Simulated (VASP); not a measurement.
# Ba2PtBrO2 (R-3m) in VASP: single point with PBE

Aim: the single point of Ba2PtBrO2 with PBE.

Program: VASP 6.6.1. These are calculated values, not measurements. Logs are shortened: lines on timing, memory, paths and dates and some standing lists are left out, and cuts for length are marked.

## Step 1: The cell of the first run

The structure is trigonal, space group R-3m (No. 166). The conventional cell has a = 4.328 Å, b = 4.328 Å, c = 29.742 Å, α = 90.00°, β = 90.00°, γ = 120.00°. Within 3.6 Å of Ba (site symmetry 3m) lie 3 O at 2.61 Å and 3 Br at 3.47 Å and 3 Pt at 3.57 Å. Pt (site symmetry -3m) has 2 O at 1.81 Å within 2.4 Å. Br (site symmetry -3m) has 6 Ba at 3.47 Å and 6 O at 4.02 Å and 6 Br at 4.33 Å within 4.6 Å. Within 2.4 Å of O (site symmetry 3m) lie 1 Pt at 1.81 Å.

## Step 2: Single point, PBE

File INCAR:

```
SYSTEM = Ba2PtBrO2
ALGO     = Normal         ! electronic algorithm
EDIFF    = 1E-7           ! SCF threshold, eV
ENCUT    = 520            ! plane-wave cutoff, eV
GGA      = PE             ! functional
ISIF     = 2              ! what is computed and relaxed
ISMEAR   = -1             ! smearing method
LASPH    = .TRUE.         ! aspherical terms in the spheres
LCHARG   = .FALSE.        ! write CHGCAR
LREAL    = .FALSE.        ! projectors in reciprocal space
LWAVE    = .FALSE.        ! write WAVECAR
NBANDS   = 34             ! bands
NELM     = 60             ! most SCF steps
PREC     = Accurate       ! precision mode
SIGMA    = 0.1            ! smearing width, eV
```

File KPOINTS:

```
k-points
0
G
  9 9 9
  0 0 0
```

File POSCAR:

```
Ba2PtBrO2
1.0
    4.3282510000      0.0000000000      0.0000000000
   -2.1641260000      3.7483810000      0.0000000000
   -2.1641260000      1.2494600000      9.9138890000
Ba Pt Br O
2 1 1 2
Direct
    0.7475000000      0.2525000000      0.2425000000
    0.2525000000      0.7475000000      0.7575000000
    0.5000000000      0.5000000000      0.5000000000
    0.0000000000      0.0000000000      0.0000000000
    0.4390000000      0.5610000000      0.3170000000
    0.5610000000      0.4390000000      0.6830000000
```

Potentials or basis: VASP PAW PBE potentials, release 64 (Ba_sv, Pt, Br, O).

Run with:

```
cat potpaw_PBE.64/Ba_sv/POTCAR potpaw_PBE.64/Pt/POTCAR potpaw_PBE.64/Br/POTCAR potpaw_PBE.64/O/POTCAR > POTCAR
mpirun -np 1 vasp_std > vasp.out
```

OUTCAR:

```text
SYSTEM = Ba2PtBrO2
   EDIFF = 1E-7
   ENCUT = 520
   GGA = PE
   ISIF = 2
   ISMEAR = -1
   LASPH = .TRUE.
   LREAL = .FALSE.
   NELM = 60
   PREC = Accurate

 ion  position               nearest neighbor table
   1  0.748  0.252  0.242-   5 2.61   5 2.61   5 2.61   4 3.47   4 3.47   4 3.47   3 3.57   3 3.57
                             3 3.57
   2  0.252  0.748  0.758-   6 2.61   6 2.61   6 2.61   4 3.47   4 3.47   4 3.47   3 3.57   3 3.57
                             3 3.57
   3  0.500  0.500  0.500-   5 1.81   6 1.81   2 3.57   1 3.57   2 3.57   1 3.57   2 3.57   1 3.57

   4  0.000  0.000  0.000-   1 3.47   2 3.47   2 3.47   1 3.47   1 3.47   2 3.47
   5  0.439  0.561  0.317-   3 1.81   1 2.61   1 2.61   1 2.61
   6  0.561  0.439  0.683-   3 1.81   2 2.61   2 2.61   2 2.61

  LATTYP: Found a trigonal (rhomboedric) cell.
 ALAT       =    10.2239809634
 COS(alpha) =     0.9103901350

  Lattice vectors:

 A1 = (  -2.1641260000,   1.2494600000,   9.9138890000)
 A2 = (   0.0000000000,  -2.4989210000,   9.9138890000)
 A3 = (   2.1641250000,   1.2494600000,   9.9138890000)

Analysis of symmetry for initial positions (statically):
=====================================================================
 Subroutine PRICEL returns:
 Original cell was already a primitive cell.

 Routine SETGRP: Setting up the symmetry group for a
 trigonal (rhombohedral) supercell.

 Subroutine GETGRP returns: Found 12 space group operations
 (whereof 12 operations were pure point group operations)
 out of a pool of 12 trial point group operations.

The static configuration has the point symmetry D_3d.

Analysis of symmetry for dynamics (positions and initial velocities):
=====================================================================
 Subroutine PRICEL returns:
 Original cell was already a primitive cell.

 Routine SETGRP: Setting up the symmetry group for a
 trigonal (rhombohedral) supercell.

 Subroutine GETGRP returns: Found 12 space group operations
 (whereof 12 operations were pure point group operations)
 out of a pool of 12 trial point group operations.

The dynamic configuration has the point symmetry D_3d.

 Subroutine INISYM returns: Found 12 space group operations
 (whereof 12 operations are pure point group operations),
 and found     1 'primitive' translations

----------------------------------------------------------------------------------------

                                     Primitive cell

  volume of cell :     160.8423

  direct lattice vectors                    reciprocal lattice vectors
     4.328251000  0.000000000  0.000000000     0.231040205  0.133390953  0.033622875
    -2.164126000  3.748381000  0.000000000     0.000000000  0.266781845 -0.033622854
    -2.164126000  1.249460000  9.913889000     0.000000000  0.000000000  0.100868590

  length of vectors
     4.328251000  4.328256169 10.223980963     0.268892582  0.268892263  0.100868590

  position of ions in fractional coordinates (direct lattice)
     0.747500000  0.252500000  0.242500000
     0.252500000  0.747500000  0.757500000
     0.500000000  0.500000000  0.500000000
     0.000000000  0.000000000  0.000000000
     0.439000000  0.561000000  0.317000000
     0.561000000  0.439000000  0.683000000

  ion indices of the primitive-cell ions
   primitive index   ion index
                 1           1
                 2           2
                 3           3
                 4           4
                 5           5
                 6           6

----------------------------------------------------------------------------------------

 KPOINTS: k-points

Automatic generation of k-mesh.
 Grid dimensions read from file:
 generate k-points for:    9    9    9

 Generating k-lattice:

  Cartesian coordinates                     Fractional coordinates (reciprocal lattice)
     0.025671134  0.014821217  0.003735875     0.111111111  0.000000000  0.000000000
     0.000000000  0.029642427 -0.003735873     0.000000000  0.111111111  0.000000000
     0.000000000  0.000000000  0.011207621     0.000000000  0.000000000  0.111111111

  Length of vectors
     0.029876954  0.029876918  0.011207621

  Shift w.r.t. Gamma in fractional coordinates (k-lattice)
     0.000000000  0.000000000  0.000000000

 Subroutine IBZKPT returns following result:
 ===========================================

 Found     85 irreducible k-points:

 Following reciprocal coordinates:
            Coordinates               Weight
  0.000000  0.000000  0.000000      1.000000
  0.111111  0.000000  0.000000      6.000000
  0.222222  0.000000  0.000000      6.000000
  0.333333  0.000000  0.000000      6.000000
  0.444444  0.000000  0.000000      6.000000
  0.111111  0.111111  0.000000      6.000000
[... 16 lines left out ...]
 -0.333333  0.333333 -0.000000      6.000000
  0.444444  0.444444  0.000000      6.000000
 [... further k-points ...]
   k-points           NKPTS =     85   k-points in BZ     NKDIM =     85   number of bands    NBANDS=     34
   number of dos      NEDOS =    301   number of ions     NIONS =      6
   total plane-waves  NPLWV =  81920
   dimension x,y,z NGX =    32 NGY =   32 NGZ =   80
   dimension x,y,z NGXF=    64 NGYF=   64 NGZF=  160
   ions per type =               2   1   1   2
   NGX,Y,Z   is equivalent  to a cutoff of  12.29, 12.29, 13.01 a.u.
   NGXF,Y,Z  is equivalent  to a cutoff of  24.58, 24.58, 26.02 a.u.
 SYSTEM =  Ba2PtBrO2
   PREC   = accura    normal or accurate (medium, high low for compatibility)
   ISTART =      0    job   : 0-new  1-cont  2-samecut
   ICHARG =      2    charge: 1-file 2-atom 10-const
   ISPIN  =      1    spin polarized calculation?
   LNONCOLLINEAR =      F non collinear calculations
   LSORBIT =      F    spin-orbit coupling
   LASPH  =      T    aspherical Exc in radial PAW
   ENCUT  =  520.0 eV  38.22 Ry    6.18 a.u.   8.05  8.05 19.01*2*pi/ulx,y,z
   NELM   =     60;   NELMIN=  2; NELMDL= -5     # of ELM steps
   EDIFF  = 0.1E-06   stopping-criterion for ELM
   LREAL  =      F    real-space projection
   EDIFFG = 0.1E-05   stopping-criterion for IOM
   NSW    =      0    number of steps for IOM
   IBRION =     -1    ionic relax: 0-MD 1-quasi-New 2-CG
   NFREE  =      0    steps in history (QN), initial steepest desc. (CG)
   ISIF   =      2    stress and relaxation
   ISYM   =      2    0-nonsym 1-usesym 2-fastsym
   POTIM  = 0.5000    time-step for ionic-motion
   TEBEG  =    0.0;   TEEND  =   0.0 temperature during run
   PSTRESS=    0.0 pullay stress
   NELECT =      49.0000    total number of electrons
   NUPDOWN=      -1.0000    fix difference up-down
   EMIN   =  10.00;   EMAX   =-10.00  energy-range for DOS
   EFERMI =   0.00;   METHOD = LEGACY
   ISMEAR =    -1;   SIGMA  =   0.10  broadening in eV -4-tet -1-fermi 0-gaus
   EFERMI_NEDOS =   21; number of points for ismear=-14 and -15
   IALGO  =     38    algorithm
   IMIX   =      4    mixing-type and parameters
     AMIX     =   0.40;   BMIX     =  1.00
     AMIX_MAG =   1.60;   BMIX_MAG =  1.00
  volume/ion in A,a.u.               =      26.81       180.90
  Fermi-wavevector in a.u.,A,eV,Ry     =   1.101557  2.081640 16.509673  1.213427
  Thomas-Fermi vector in A             =   2.237986
   LORBIT       =      0    0 simple, 1 ext, 2 COOP (PROOUT), +10 PAW based schemes
   GGA     = PE    functional components
   LHFCALC =     F    Hartree Fock is set to
   AEXX    =    0.0000 exact exchange contribution
   IVDW    =     0    specifies the selected vdW correction
   LEPSILON=     F    determine dielectric tensor
   LRPA    =     F    only Hartree local field effects (RPA)
 non-spin polarized calculation
  energy-cutoff  :      520.00
  volume of cell :      160.84
 maximum number of plane-waves:      4354
   NGX = 17   NGY = 17   NGZ = 37

 number of electron      49.0000003 magnetization

 Free energy of the ion-electron system (eV)
  ---------------------------------------------------
  ext. energy  EPLUGINS =         0.00000000
  ---------------------------------------------------
  free energy    TOTEN  =       -32.14937249 eV

  energy without entropy =      -31.96315318  energy(sigma->0) =      -32.05626284

 E-fermi :   3.1292     XC(G=0):  -8.7190

 val. band max:        3.1282228744   @ k =   0.3333   0.2222   0.1111
 cond. band min:       3.1292709901   @ k =   0.1111  -0.4444   0.2222
 fundamental gap:      0.0010481156
 Fermi energy:         3.1292075029

 k-point     1 :       0.0000    0.0000    0.0000
  band No.  band energies     occupation
      1     -24.6989      2.00000
      2     -24.6915      2.00000
      3     -16.1079      2.00000
      4     -15.1896      2.00000
      5     -13.2210      2.00000
      6      -9.8589      2.00000
[... 26 lines left out ...]
     33       7.6822      0.00000
     34       8.1925      0.00000

 k-point     2 :       0.1111    0.0000    0.0000
  band No.  band energies     occupation
      1     -24.6898      2.00000
      2     -24.6831      2.00000
      3     -16.1352      2.00000
      4     -15.2256      2.00000
      5     -13.2070      2.00000
      6      -9.9364      2.00000
[... 26 lines left out ...]
     33       7.5960      0.00000
     34       8.4142      0.00000

 k-point     3 :       0.2222    0.0000    0.0000
  band No.  band energies     occupation
      1     -24.6666      2.00000
      2     -24.6617      2.00000
      3     -16.2044      2.00000
      4     -15.3162      2.00000
      5     -13.1684      2.00000
      6     -10.0027      2.00000
[... 26 lines left out ...]
     33       7.7415      0.00000
     34       7.9309      0.00000

 k-point     4 :       0.3333    0.0000    0.0000
  band No.  band energies     occupation
      1     -24.6399      2.00000
      2     -24.6370      2.00000
      3     -16.2837      2.00000
      4     -15.4186      2.00000
      5     -13.1178      2.00000
      6     -10.0114      2.00000
[... 26 lines left out ...]
     33       7.8051      0.00000
     34       8.3378      0.00000

 k-point     5 :       0.4444    0.0000    0.0000
  band No.  band energies     occupation
      1     -24.6222      2.00000
      2     -24.6208      2.00000
      3     -16.3355      2.00000
      4     -15.4854      2.00000
      5     -13.0803      2.00000
      6     -10.0365      2.00000
[... 621 lines left out ...]
 k-point    22 :      -0.4444    0.3333    0.0000
  band No.  band energies     occupation
      1     -24.6260      2.00000
      2     -24.6250      2.00000
      3     -16.3231      2.00000
      4     -15.4667      2.00000
      5     -13.0954      2.00000
      6     -10.0340      2.00000
[... 26 lines left out ...]
     33       8.2331      0.00000
     34       8.4384      0.00000

 k-point    23 :      -0.3333    0.3333   -0.0000
  band No.  band energies     occupation
      1     -24.6395      2.00000
      2     -24.6375      2.00000
      3     -16.2841      2.00000
      4     -15.4177      2.00000
      5     -13.1196      2.00000
      6     -10.0154      2.00000
[... 26 lines left out ...]
     33       7.7456      0.00000
     34       8.4746      0.00000

 k-point    24 :       0.4444    0.4444    0.0000
  band No.  band energies     occupation
      1     -24.6171      2.00000
      2     -24.6169      2.00000
      3     -16.3490      2.00000
      4     -15.4991      2.00000
      5     -13.0780      2.00000
      6     -10.0476      2.00000
[... 26 lines left out ...]
     33       8.2975      0.00000
     34       8.6365      0.00000

 [... further k-points ...]

------------------------ aborting loop because EDIFF is reached ----------------------------------------

  FORCE on cell =-STRESS in cart. coord.  units (eV):
  Direction    XX          YY          ZZ          XY          YZ          ZX
  --------------------------------------------------------------------------------------
  -------------------------------------------------------------------------------------
  Total        1.7334505      1.7334557     13.7953632     -0.0000002     -0.0000005     -0.0000005
  in kB       17.2671952     17.2672475    137.4179616     -0.0000023     -0.0000046     -0.0000046
  external PRESSURE =      57.3174681 kB  Pullay stress =       0.0000000 kB

 VOLUME and BASIS-vectors are now :
 -----------------------------------------------------------------------------
  energy-cutoff  :      520.00
  volume of cell :      160.84
      direct lattice vectors                 reciprocal lattice vectors
     4.328251000  0.000000000  0.000000000     0.231040205  0.133390953  0.033622875
    -2.164126000  3.748381000  0.000000000     0.000000000  0.266781845 -0.033622854
    -2.164126000  1.249460000  9.913889000     0.000000000  0.000000000  0.100868590

 POSITION                                       TOTAL-FORCE (eV/Angst)
 -----------------------------------------------------------------------------------
      2.16413      1.24946      2.40412        -0.000000     -0.000000      0.568521
     -2.16413      3.74838      7.50977         0.000000      0.000000     -0.568521
     -0.00000      2.49892      4.95694         0.000000      0.000000      0.000000
      0.00000      0.00000      0.00000        -0.000000     -0.000000      0.000000
     -0.00000      2.49892      3.14270         0.000000      0.000000     -4.360610
     -0.00000      2.49892      6.77119        -0.000000     -0.000000      4.360610
 -----------------------------------------------------------------------------------
    total drift:                                0.000000     -0.000000     -0.000000

  FREE ENERGIE OF THE ION-ELECTRON SYSTEM (eV)
  ---------------------------------------------------
  free  energy   TOTEN  =       -32.1493724929 eV

  energy  without entropy=      -31.9631531848  energy(sigma->0) =      -32.05626284
```

Run time: 7.2 min. Hardware: 1 thread of Oxide Virtual Turin-like, shared host; peak memory 0.58 GiB.

Results:

```yaml
Free_energy: -32.1494 eV
Pressure: 5.7 GPa
Largest_force: 4.361 eV/Å
Band_gap_on_the_k_mesh: zero (an odd number of electrons rules out a gap without spin polarisation)
```

Forces on the atoms (eV/Å):
```
Ba   0.000  0.000  0.569
Ba   0.000  0.000 -0.569
Pt   0.000  0.000  0.000
Br   0.000  0.000  0.000
O    0.000  0.000 -4.361
O    0.000  0.000  4.361
```

Stress tensor (GPa, compression positive):
```
 1.73  0.00  0.00
 0.00  1.73  0.00
 0.00  0.00 13.74
```

Levels at points of the mesh, in eV from the Fermi level:
| k point | band 21 | band 22 | band 23 | band 24 | band 25 | band 26 | band 27 | band 28 | band 29 | band 30 |
| --- | --- | --- | --- | --- | --- | --- | --- | --- | --- | --- |
| (0.00, 0.00, 0.00) | -3.09 | -2.01 | -2.01 | -0.33 | -0.33 | 1.92 | 2.25 | 3.21 | 3.81 | 3.81 |

Caveat: the stress differs along the axes, from 2 to 14 GPa; spin-orbit coupling is left out, which moves the levels of the heavy elements; an odd number of electrons without spin polarisation forces a metal; a magnetic or distorted state may lie lower.
